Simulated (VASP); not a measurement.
# Sb in VASP: single point with PBE

Aim: the single point of Sb with PBE.

Program: VASP 6.6.1. These are calculated values, not measurements. Logs are shortened: lines on timing, memory, paths and dates and some standing lists are left out, and cuts for length are marked.

### 1 The cell of the first run

The cell holds a slab with vacuum, 2 atoms: a = 4.111 Å, b = 4.111 Å, c = 27.000 Å, α = 90.00°, β = 90.00°, γ = 120.00°.

### 2 Single point, PBE

Input file INCAR:

```
PREC     = Accurate       # precision mode
ENCUT    = 400            # plane-wave cutoff, eV
EDIFF    = 1E-6           # SCF threshold, eV
ISMEAR   = 0              # smearing method
SIGMA    = 0.04           # smearing width, eV
LREAL    = False          # projectors in reciprocal space
LASPH    = True           # aspherical terms in the spheres
NELM     = 120            # most SCF steps
ALGO     = Normal         # electronic algorithm
ISIF     = 2              # what is computed and relaxed
LWAVE    = False          # write WAVECAR
LCHARG   = False          # write CHGCAR
LDIPOL   = True         
IDIPOL   = 3            
DIPOL    = 0.5 0.5 0.304
GGA      = PE             # functional
NBANDS   = 22             # bands
GGA_COMPAT= False        
NELMDL   = -8
```

Input file KPOINTS:

```
Automatic mesh
0
Gamma
  12 12 1
```

Input file POSCAR:

```
Sb
1.0
    4.1106275532      0.0000000000      0.0000000000
   -2.0553137766      3.5599078865      0.0000000000
    0.0000000000      0.0000000000     27.0000000000
Sb
2
Direct
    0.3333333333      0.6666666667      0.2736531361
    0.6666666667      0.3333333333      0.3343104355
```

Potentials or basis: VASP PAW PBE potentials, release 64 (Sb_d_GW).

Command:

```sh
$ cat potpaw_PBE.64/Sb_d_GW/POTCAR > POTCAR
$ mpirun -np 1 vasp_std > vasp.out
```

OUTCAR:

```text
PREC = Accurate
   ENCUT = 400
   EDIFF = 1E-6
   ISMEAR = 0
   LREAL = False
   LASPH = True
   NELM = 120
   ISIF = 2
   GGA = PE
   NELMDL = -8

 ion  position               nearest neighbor table
   1  0.333  0.667  0.274-   2 2.88   2 2.88   2 2.88
   2  0.667  0.333  0.334-   1 2.88   1 2.88   1 2.88

  LATTYP: Found a hexagonal cell.
 ALAT       =     4.1106275532
 C/A-ratio  =     6.5683401502

  Lattice vectors:

 A1 = (   4.1106275532,   0.0000000000,   0.0000000000)
 A2 = (  -2.0553137766,   3.5599078865,   0.0000000000)
 A3 = (   0.0000000000,   0.0000000000,  27.0000000000)

Analysis of symmetry for initial positions (statically):
=====================================================================
 Subroutine PRICEL returns:
 Original cell was already a primitive cell.

 Routine SETGRP: Setting up the symmetry group for a
 hexagonal supercell.

 Subroutine GETGRP returns: Found 12 space group operations
 (whereof  6 operations were pure point group operations)
 out of a pool of 24 trial point group operations.

The static configuration has the point symmetry C_3v.
 The point group associated with its full space group is D_3d.

Analysis of symmetry for dynamics (positions and initial velocities):
=====================================================================
 Subroutine PRICEL returns:
 Original cell was already a primitive cell.

 Routine SETGRP: Setting up the symmetry group for a
 hexagonal supercell.

 Subroutine GETGRP returns: Found 12 space group operations
 (whereof  6 operations were pure point group operations)
 out of a pool of 24 trial point group operations.

The dynamic configuration has the point symmetry C_3v.
 The point group associated with its full space group is D_3d.

 Subroutine INISYM returns: Found 12 space group operations
 (whereof  6 operations are pure point group operations),
 and found     1 'primitive' translations

----------------------------------------------------------------------------------------

                                     Primitive cell

  volume of cell :     395.1033

  direct lattice vectors                    reciprocal lattice vectors
     4.110627553  0.000000000  0.000000000     0.243271857  0.140453072  0.000000000
    -2.055313777  3.559907887  0.000000000     0.000000000  0.280906145  0.000000000
     0.000000000  0.000000000 27.000000000     0.000000000  0.000000000  0.037037037

  length of vectors
     4.110627553  4.110627553 27.000000000     0.280906145  0.280906145  0.037037037

[... 79 lines left out ...]
   NFREE  =      0    steps in history (QN), initial steepest desc. (CG)
   ISIF   =      2    stress and relaxation
   ISYM   =      2    0-nonsym 1-usesym 2-fastsym
   POTIM  = 0.5000    time-step for ionic-motion
   TEBEG  =    0.0;   TEEND  =   0.0 temperature during run
   PSTRESS=    0.0 pullay stress
   NELECT =      30.0000    total number of electrons
   NUPDOWN=      -1.0000    fix difference up-down
   EMIN   =  10.00;   EMAX   =-10.00  energy-range for DOS
   EFERMI =   0.00;   METHOD = LEGACY
   ISMEAR =     0;   SIGMA  =   0.04  broadening in eV -4-tet -1-fermi 0-gaus
   EFERMI_NEDOS =   21; number of points for ismear=-14 and -15
   IALGO  =     38    algorithm
   IMIX   =      4    mixing-type and parameters
     AMIX     =   0.40;   BMIX     =  1.00
     AMIX_MAG =   1.60;   BMIX_MAG =  1.00
  volume/ion in A,a.u.               =     197.55      1333.14
  Fermi-wavevector in a.u.,A,eV,Ry     =   0.693232  1.310018  6.538553  0.480570
  Thomas-Fermi vector in A             =   1.775387
   LORBIT       =      0    0 simple, 1 ext, 2 COOP (PROOUT), +10 PAW based schemes
   GGA     = PE    functional components
   LHFCALC =     F    Hartree Fock is set to
   AEXX    =    0.0000 exact exchange contribution
   IVDW    =     0    specifies the selected vdW correction
   LEPSILON=     F    determine dielectric tensor
   LRPA    =     F    only Hartree local field effects (RPA)
 non-spin polarized calculation
 Gauss-broadening in eV      SIGMA  =   0.04
  energy-cutoff  :      400.00
  volume of cell :      395.10
 maximum number of plane-waves:      7265
 NGX is ok and might be reduce to    28

 dipolmoment           0.000000      0.000000     -0.000012 electrons x Angstroem

 number of electron      30.0000012 magnetization

 dipolmoment           0.000000      0.000000      0.000001 electrons x Angstroem

 Free energy of the ion-electron system (eV)
  ---------------------------------------------------
  ext. energy  EPLUGINS =         0.00000000
  ---------------------------------------------------
  free energy    TOTEN  =        -8.15279716 eV

  energy without entropy =       -8.15279716  energy(sigma->0) =       -8.15279716

 E-fermi :  -3.1516     XC(G=0):  -2.0578

 val. band max:       -3.3642376027   @ k =   0.0000   0.0000   0.0000
 cond. band min:      -2.0800060330   @ k =   0.3333  -0.0000   0.0000
 fundamental gap:      1.2842315696
 Fermi energy:        -3.1515634795

 k-point     1 :       0.0000    0.0000    0.0000
  band No.  band energies     occupation
      1     -31.9332      2.00000
      2     -31.9332      2.00000
      3     -31.8612      2.00000
      4     -31.8612      2.00000
      5     -31.8145      2.00000
      6     -31.7532      2.00000
[... 464 lines left out ...]
     21       3.9549      0.00000
     22       4.4935      0.00000

------------------------ aborting loop because EDIFF is reached ----------------------------------------

 vacuum level on the upper side and lower side of the slab       (xc-potential included)        -0.007        -0.007

  FORCE on cell =-STRESS in cart. coord.  units (eV):
  Direction    XX          YY          ZZ          XY          YZ          ZX
  --------------------------------------------------------------------------------------
  -------------------------------------------------------------------------------------
  Total       -0.0162763     -0.0162763     -0.1171778      0.0000000     -0.0000000     -0.0000000
  in kB       -0.0660016     -0.0660016     -0.4751659      0.0000000     -0.0000000     -0.0000000
  external PRESSURE =      -0.2023897 kB  Pullay stress =       0.0000000 kB

 VOLUME and BASIS-vectors are now :
 -----------------------------------------------------------------------------
  energy-cutoff  :      400.00
  volume of cell :      395.10
      direct lattice vectors                 reciprocal lattice vectors
     4.110627553  0.000000000  0.000000000     0.243271857  0.140453072  0.000000000
    -2.055313777  3.559907887  0.000000000     0.000000000  0.280906145  0.000000000
     0.000000000  0.000000000 27.000000000     0.000000000  0.000000000  0.037037037

 POSITION                                       TOTAL-FORCE (eV/Angst)
 -----------------------------------------------------------------------------------
     -0.00000      2.37327      7.38863        -0.000000     -0.000000     -0.007147
      2.05531      1.18664      9.02638         0.000000      0.000000      0.007147
 -----------------------------------------------------------------------------------
    total drift:                                0.000000      0.000000     -0.000092

  FREE ENERGIE OF THE ION-ELECTRON SYSTEM (eV)
  ---------------------------------------------------
  free  energy   TOTEN  =        -8.1527971576 eV

  energy  without entropy=       -8.1527971576  energy(sigma->0) =       -8.15279716

 vacuum level on the upper side and lower side of the slab         1.443         1.443
```

Wall time 2.8 min (1 thread of AMD EPYC 7R13 (Zen 3), shared host); peak memory 0.38 GiB.

What came out:

```
Free energy            : -8.1528 eV
Largest force          : 0.007 eV/Å
Band gap on the k mesh : 1.28 eV (least direct gap 1.60 eV)
```

Forces in eV/Å, atoms in the order of the input:
```
Sb   0.000  0.000 -0.007
Sb   0.000  0.000  0.007
```

Levels at points of the mesh, in eV from the valence-band top:
| k point | band 12 | band 13 | band 14 | band 15 | band 16 | band 17 | band 18 | band 19 |
| --- | --- | --- | --- | --- | --- | --- | --- | --- |
| (0.00, 0.00, 0.00) | -6.33 | -0.62 | 0.00 | 0.00 | 1.60 | 2.79 | 2.79 | 4.28 |
| (0.50, 0.00, 0.00) | -7.79 | -2.97 | -1.56 | -1.49 | 1.64 | 2.44 | 3.55 | 5.09 |

Caveat: spin-orbit coupling is left out, which moves the levels of the heavy elements.
